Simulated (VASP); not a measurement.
# Cu3N (Pm-3m) in VASP: notebook

Cu3N is run at these levels: LDA, PBEsol, PBE, r2SCAN; tasks: single point.

Program: VASP 6.6.1. These are calculated values, not measurements. Logs are shortened: lines on timing, memory, paths and dates and some standing lists are left out, and cuts for length are marked.

## 1. The cell of the first run

Symmetry: Pm-3m, No. 221, cubic system. The conventional cell has a = 3.719 Å, b = 3.719 Å, c = 3.719 Å, α = 90.00°, β = 90.00°, γ = 90.00°. Within 2.5 Å of Cu (site symmetry 4/mmm) lie 2 N at 1.86 Å. N (site symmetry m-3m) has 6 Cu at 1.86 Å within 2.5 Å.

## 2. Single point, LDA

The input, INCAR:

```
SYSTEM = Cu3N
  PREC = Accurate
  ENCUT = 600
  EDIFF = 1E-6
  ISMEAR = -1
  SIGMA = 0.1
  LREAL = .FALSE.
  LASPH = .TRUE.
  NELM = 120
  ALGO = Normal
  ISIF = 2
  LWAVE = .FALSE.
  LCHARG = .FALSE.
  GGA = CA
  NBANDS = 27
  GGA_COMPAT = .FALSE.
```

The input, KPOINTS:

```
regular mesh
0
G
  8 8 8
  0 0 0
```

The input, POSCAR:

```
Cu3N
1.0
    3.7186516443      0.0000000000      0.0000000000
    0.0000000000      3.7186516443      0.0000000000
    0.0000000000      0.0000000000      3.7186516443
Cu N
3 1
Direct
    0.5000000000      0.0000000000      0.0000000000
    0.0000000000      0.5000000000      0.0000000000
    0.0000000000      0.0000000000      0.5000000000
    0.0000000000      0.0000000000      0.0000000000
```

Potentials or basis: VASP PAW LDA potentials, release 64 (Cu, N).

Launch:

```console
$ cat potpaw_LDA.64/Cu/POTCAR potpaw_LDA.64/N/POTCAR > POTCAR
$ mpirun -np 1 vasp_std > vasp.out
```

OUTCAR:

```text
SYSTEM = Cu3N
   PREC = Accurate
   ENCUT = 600
   EDIFF = 1E-6
   ISMEAR = -1
   LREAL = .FALSE.
   LASPH = .TRUE.
   NELM = 120
   ISIF = 2
   GGA = CA

 ion  position               nearest neighbor table
   1  0.500  0.000  0.000-   4 1.86   4 1.86   2 2.63   3 2.63   2 2.63   2 2.63   3 2.63   3 2.63
                             3 2.63   2 2.63
   2  0.000  0.500  0.000-   4 1.86   4 1.86   1 2.63   3 2.63   1 2.63   3 2.63   3 2.63   3 2.63
                             1 2.63   1 2.63
   3  0.000  0.000  0.500-   4 1.86   4 1.86   1 2.63   1 2.63   2 2.63   2 2.63   2 2.63   2 2.63
                             1 2.63   1 2.63
   4  0.000  0.000  0.000-   1 1.86   2 1.86   3 1.86   3 1.86   2 1.86   1 1.86

  LATTYP: Found a simple cubic cell.
 ALAT       =     3.7186516443

  Lattice vectors:

 A1 = (   3.7186516443,   0.0000000000,   0.0000000000)
 A2 = (   0.0000000000,   3.7186516443,   0.0000000000)
 A3 = (   0.0000000000,   0.0000000000,   3.7186516443)

Analysis of symmetry for initial positions (statically):
=====================================================================
 Subroutine PRICEL returns:
 Original cell was already a primitive cell.

 Routine SETGRP: Setting up the symmetry group for a
 simple cubic supercell.

 Subroutine GETGRP returns: Found 48 space group operations
 (whereof 48 operations were pure point group operations)
 out of a pool of 48 trial point group operations.

The static configuration has the point symmetry O_h .

Analysis of symmetry for dynamics (positions and initial velocities):
=====================================================================
 Subroutine PRICEL returns:
 Original cell was already a primitive cell.

 Routine SETGRP: Setting up the symmetry group for a
 simple cubic supercell.

 Subroutine GETGRP returns: Found 48 space group operations
 (whereof 48 operations were pure point group operations)
 out of a pool of 48 trial point group operations.

The dynamic configuration has the point symmetry O_h .

 Subroutine INISYM returns: Found 48 space group operations
 (whereof 48 operations are pure point group operations),
 and found     1 'primitive' translations

----------------------------------------------------------------------------------------

                                     Primitive cell

  volume of cell :      51.4229

  direct lattice vectors                    reciprocal lattice vectors
     3.718651644  0.000000000  0.000000000     0.268914675  0.000000000  0.000000000
     0.000000000  3.718651644  0.000000000     0.000000000  0.268914675  0.000000000
     0.000000000  0.000000000  3.718651644     0.000000000  0.000000000  0.268914675

  length of vectors
     3.718651644  3.718651644  3.718651644     0.268914675  0.268914675  0.268914675

  position of ions in fractional coordinates (direct lattice)
     0.500000000  0.000000000  0.000000000
     0.000000000  0.500000000  0.000000000
     0.000000000  0.000000000  0.500000000
     0.000000000  0.000000000  0.000000000

  ion indices of the primitive-cell ions
   primitive index   ion index
                 1           1
                 2           2
                 3           3
                 4           4

----------------------------------------------------------------------------------------

 KPOINTS: regular mesh

Automatic generation of k-mesh.
 Grid dimensions read from file:
 generate k-points for:    8    8    8

 Generating k-lattice:

  Cartesian coordinates                     Fractional coordinates (reciprocal lattice)
     0.033614334  0.000000000  0.000000000     0.125000000  0.000000000  0.000000000
     0.000000000  0.033614334  0.000000000     0.000000000  0.125000000  0.000000000
     0.000000000  0.000000000  0.033614334     0.000000000  0.000000000  0.125000000

  Length of vectors
     0.033614334  0.033614334  0.033614334

  Shift w.r.t. Gamma in fractional coordinates (k-lattice)
     0.000000000  0.000000000  0.000000000

 Subroutine IBZKPT returns following result:
 ===========================================

 Found     35 irreducible k-points:

 Following reciprocal coordinates:
            Coordinates               Weight
  0.000000  0.000000  0.000000      1.000000
  0.125000  0.000000  0.000000      6.000000
  0.250000  0.000000  0.000000      6.000000
  0.375000  0.000000  0.000000      6.000000
  0.500000  0.000000  0.000000      3.000000
  0.125000  0.125000  0.000000     12.000000
[... 16 lines left out ...]
  0.375000  0.375000  0.125000     24.000000
  0.500000  0.375000  0.125000     24.000000
 [... further k-points ...]
   k-points           NKPTS =     35   k-points in BZ     NKDIM =     35   number of bands    NBANDS=     27
   number of dos      NEDOS =    301   number of ions     NIONS =      4
   total plane-waves  NPLWV =  27000
   dimension x,y,z NGX =    30 NGY =   30 NGZ =   30
   dimension x,y,z NGXF=    60 NGYF=   60 NGZF=   60
   ions per type =               3   1
   NGX,Y,Z   is equivalent  to a cutoff of  13.41, 13.41, 13.41 a.u.
   NGXF,Y,Z  is equivalent  to a cutoff of  26.82, 26.82, 26.82 a.u.
 SYSTEM =  Cu3N
   PREC   = accura    normal or accurate (medium, high low for compatibility)
   ISTART =      0    job   : 0-new  1-cont  2-samecut
   ICHARG =      2    charge: 1-file 2-atom 10-const
   ISPIN  =      1    spin polarized calculation?
   LNONCOLLINEAR =      F non collinear calculations
   LSORBIT =      F    spin-orbit coupling
   LASPH  =      T    aspherical Exc in radial PAW
   ENCUT  =  600.0 eV  44.10 Ry    6.64 a.u.   7.43  7.43  7.43*2*pi/ulx,y,z
   NELM   =    120;   NELMIN=  2; NELMDL= -5     # of ELM steps
   EDIFF  = 0.1E-05   stopping-criterion for ELM
   LREAL  =      F    real-space projection
   EDIFFG = 0.1E-04   stopping-criterion for IOM
   NSW    =      0    number of steps for IOM
   IBRION =     -1    ionic relax: 0-MD 1-quasi-New 2-CG
   NFREE  =      0    steps in history (QN), initial steepest desc. (CG)
   ISIF   =      2    stress and relaxation
   ISYM   =      2    0-nonsym 1-usesym 2-fastsym
   POTIM  = 0.5000    time-step for ionic-motion
   TEBEG  =    0.0;   TEEND  =   0.0 temperature during run
   PSTRESS=    0.0 pullay stress
   NELECT =      38.0000    total number of electrons
   NUPDOWN=      -1.0000    fix difference up-down
   EMIN   =  10.00;   EMAX   =-10.00  energy-range for DOS
   EFERMI =   0.00;   METHOD = LEGACY
   ISMEAR =    -1;   SIGMA  =   0.10  broadening in eV -4-tet -1-fermi 0-gaus
   EFERMI_NEDOS =   21; number of points for ismear=-14 and -15
   IALGO  =     38    algorithm
   IMIX   =      4    mixing-type and parameters
     AMIX     =   0.40;   BMIX     =  1.00
     AMIX_MAG =   1.60;   BMIX_MAG =  1.00
  volume/ion in A,a.u.               =      12.86        86.75
  Fermi-wavevector in a.u.,A,eV,Ry     =   1.480075  2.796937 29.805242  2.190623
  Thomas-Fermi vector in A             =   2.594154
   LORBIT       =      0    0 simple, 1 ext, 2 COOP (PROOUT), +10 PAW based schemes
   GGA     = CA    functional components
   LHFCALC =     F    Hartree Fock is set to
   AEXX    =    0.0000 exact exchange contribution
   IVDW    =     0    specifies the selected vdW correction
   LEPSILON=     F    determine dielectric tensor
   LRPA    =     F    only Hartree local field effects (RPA)
 non-spin polarized calculation
  energy-cutoff  :      600.00
  volume of cell :       51.42
 maximum number of plane-waves:      1747
 NGX is ok and might be reduce to    30
   NGX = 15   NGY = 15   NGZ = 15

 number of electron      38.0000064 magnetization

 Free energy of the ion-electron system (eV)
  ---------------------------------------------------
  ext. energy  EPLUGINS =         0.00000000
  ---------------------------------------------------
  free energy    TOTEN  =       -22.17274890 eV

  energy without entropy =      -22.16249441  energy(sigma->0) =      -22.16762166

 E-fermi :   5.5270     XC(G=0): -11.5755

 val. band max:        5.4837376744   @ k =   0.5000   0.5000   0.5000
 cond. band min:       5.5271698025   @ k =   0.5000   0.5000   0.1250
 fundamental gap:      0.0434321281
 Fermi energy:         5.5270044850

 k-point     1 :       0.0000    0.0000    0.0000
  band No.  band energies     occupation
      1     -11.8661      2.00000
      2      -0.2833      2.00000
      3       0.2633      2.00000
      4       0.2633      2.00000
      5       0.2633      2.00000
      6       1.1291      2.00000
[... 19 lines left out ...]
     26      18.1417      0.00000
     27      18.1417      0.00000

 k-point     2 :       0.1250    0.0000    0.0000
  band No.  band energies     occupation
      1     -11.7991      2.00000
      2      -0.5364      2.00000
      3       0.0380      2.00000
      4       0.0665      2.00000
      5       0.0665      2.00000
      6       1.1471      2.00000
[... 19 lines left out ...]
     26      17.2428      0.00000
     27      17.4291      0.00000

 k-point     3 :       0.2500    0.0000    0.0000
  band No.  band energies     occupation
      1     -11.6284      2.00000
      2      -1.5234      2.00000
      3      -0.2448      2.00000
      4      -0.2448      2.00000
      5       0.3149      2.00000
      6       1.1923      2.00000
[... 19 lines left out ...]
     26      15.6174      0.00000
     27      16.2601      0.00000

 k-point     4 :       0.3750    0.0000    0.0000
  band No.  band energies     occupation
      1     -11.4432      2.00000
      2      -2.3501      2.00000
      3      -0.4685      2.00000
      4      -0.4685      2.00000
      5       0.7974      2.00000
      6       1.2404      2.00000
[... 19 lines left out ...]
     26      15.3522      0.00000
     27      15.3522      0.00000

 k-point     5 :       0.5000    0.0000    0.0000
  band No.  band energies     occupation
      1     -11.3614      2.00000
      2      -2.6620      2.00000
      3      -0.5477      2.00000
      4      -0.5477      2.00000
      5       1.1681      2.00000
      6       1.2613      2.00000
[... 19 lines left out ...]
     26      15.0005      0.00000
     27      15.0005      0.00000

 k-point     6 :       0.1250    0.1250    0.0000
  band No.  band energies     occupation
      1     -11.7318      2.00000
      2      -0.6375      2.00000
      3      -0.4970      2.00000
      4      -0.0905      2.00000
      5       0.1772      2.00000
      6       1.2297      2.00000
[... 444 lines left out ...]
      1     -11.1297      2.00000
      2      -2.4683      2.00000
      3      -1.7999      2.00000
      4      -1.1339      2.00000
      5       1.2849      2.00000
      6       1.6860      2.00000
[... 19 lines left out ...]
     26      16.3944      0.00000
     27      17.3455      0.00000

 k-point    22 :       0.5000    0.2500    0.1250
  band No.  band energies     occupation
      1     -11.0460      2.00000
      2      -2.7620      2.00000
      3      -1.8380      2.00000
      4      -1.1901      2.00000
      5       1.6017      2.00000
      6       1.7010      2.00000
[... 19 lines left out ...]
     26      16.6624      0.00000
     27      17.4604      0.00000

 k-point    23 :       0.3750    0.3750    0.1250
  band No.  band energies     occupation
      1     -10.9376      2.00000
      2      -2.5438      2.00000
      3      -2.5184      2.00000
      4      -1.2785      2.00000
      5       1.6104      2.00000
      6       1.8558      2.00000
[... 19 lines left out ...]
     26      16.0296      0.00000
     27      17.5624      0.00000

 k-point    24 :       0.5000    0.3750    0.1250
  band No.  band energies     occupation
      1     -10.8524      2.00000
      2      -2.8163      2.00000
      3      -2.5567      2.00000
      4      -1.3333      2.00000
      5       1.8211      2.00000
      6       1.8451      2.00000
[... 19 lines left out ...]
     26      15.6274      0.00000
     27      18.4299      0.00000

 [... further k-points ...]
[... 5 lines left out ...]
  --------------------------------------------------------------------------------------
  -------------------------------------------------------------------------------------
  Total        0.3742535      0.3742535      0.3742535      0.0000000      0.0000000      0.0000000
  in kB       11.6605756     11.6605756     11.6605756      0.0000000      0.0000000      0.0000000
  external PRESSURE =      11.6605756 kB  Pullay stress =       0.0000000 kB

 VOLUME and BASIS-vectors are now :
 -----------------------------------------------------------------------------
  energy-cutoff  :      600.00
  volume of cell :       51.42
      direct lattice vectors                 reciprocal lattice vectors
     3.718651644  0.000000000  0.000000000     0.268914675  0.000000000  0.000000000
     0.000000000  3.718651644  0.000000000     0.000000000  0.268914675  0.000000000
     0.000000000  0.000000000  3.718651644     0.000000000  0.000000000  0.268914675

 POSITION                                       TOTAL-FORCE (eV/Angst)
 -----------------------------------------------------------------------------------
      1.85933      0.00000      0.00000         0.000000      0.000000      0.000000
      0.00000      1.85933      0.00000         0.000000      0.000000      0.000000
      0.00000      0.00000      1.85933         0.000000      0.000000      0.000000
      0.00000      0.00000      0.00000         0.000000      0.000000      0.000000
 -----------------------------------------------------------------------------------
    total drift:                                0.000000      0.000000      0.000000

  FREE ENERGIE OF THE ION-ELECTRON SYSTEM (eV)
  ---------------------------------------------------
  free  energy   TOTEN  =       -22.1727489041 eV

  energy  without entropy=      -22.1624944116  energy(sigma->0) =      -22.16762166
```

It took 59 s on 1 thread of Intel Xeon Platinum 8259CL at 2.50GHz (Skylake/Cascade Lake), shared host; peak memory 0.18 GiB.

Results:

```yaml
Free_energy: -22.1727 eV
Pressure: 1.2 GPa
Band_gap_on_the_k_mesh: zero (band 19 reaches 5.48 eV, above the bottom of band 20 at 5.46 eV)
```

Levels at points of the mesh, in eV from the Fermi level:
```csv
k point,band 16,band 17,band 18,band 19,band 20,band 21,band 22,band 23
"(0.00, 0.00, 0.00)",-2.08,-2.08,-2.08,-2.03,1.23,5.53,5.53,6.66
"(0.50, 0.00, 0.00)",-2.48,-2.08,-1.62,-1.62,1.79,3.39,7.15,7.33
"(0.50, 0.50, 0.00)",-2.42,-1.24,-1.24,-0.81,-0.06,3.84,4.97,4.97
"(0.50, 0.50, 0.50)",-2.12,-0.04,-0.04,-0.04,0.53,0.53,0.53,6.17
```

With open d or f shells a metallic result of LDA can be an artefact of self-interaction; +U or a hybrid may open a gap.

## 3. Single point, PBEsol

This run uses another cell than the first one, of 13.34 Å³/atom, 1.037 times its volume.

The input, INCAR:

```
SYSTEM = Cu3N
ALGO = Normal
EDIFF = 1E-6
ENCUT = 600
GGA = PS
GGA_COMPAT = .False.
ISIF = 2
ISMEAR = -1
LASPH = .True.
LCHARG = .False.
LREAL = .False.
LWAVE = .False.
NBANDS = 27
NELM = 120
PREC = Accurate
SIGMA = 0.1
```

The input, KPOINTS:

```
k-points
0
Gamma
  8 8 8
  0 0 0
```

The input, POSCAR:

```
Cu3N
1.0
    3.7644762295      0.0000000000      0.0000000000
    0.0000000000      3.7644762295      0.0000000000
    0.0000000000      0.0000000000      3.7644762295
Cu N
3 1
Direct
    0.5000000000      0.0000000000      0.0000000000
    0.0000000000      0.5000000000      0.0000000000
    0.0000000000      0.0000000000      0.5000000000
    0.0000000000      0.0000000000      0.0000000000
```

Potentials or basis: VASP PAW PBE potentials, release 64 (Cu, N).

Launch:

```console
$ cat potpaw_PBE.64/Cu/POTCAR potpaw_PBE.64/N/POTCAR > POTCAR
$ mpirun -np 1 vasp_std > vasp.out
```

Wall time 60 s (1 thread of Intel Xeon Platinum 8259CL at 2.50GHz (Skylake/Cascade Lake), shared host); peak memory 0.19 GiB.

Results (log left out):

```yaml
Free_energy: -20.4425 eV
Pressure: 0.7 GPa
```

Levels at points of the mesh, in eV from the Fermi level:
```csv
k point,band 15,band 16,band 17,band 18,band 19,band 20,band 21,band 22,band 23,band 24
"(0.00, 0.00, 0.00)",-2.55,-2.00,-2.00,-2.00,-1.95,1.02,5.34,5.34,6.56,6.56
"(0.50, 0.00, 0.00)",-2.54,-2.37,-2.00,-1.57,-1.57,1.59,3.27,6.91,7.18,7.18
"(0.50, 0.50, 0.00)",-2.63,-2.32,-1.20,-1.20,-0.81,-0.03,3.62,4.83,4.83,8.20
"(0.50, 0.50, 0.50)",-2.04,-2.04,-0.07,-0.07,-0.07,0.57,0.57,0.57,5.99,8.18
```

Caveat: the PAW data sets were made with another functional, which shifts forces and pressure a little.

[end of part 1 of 2]
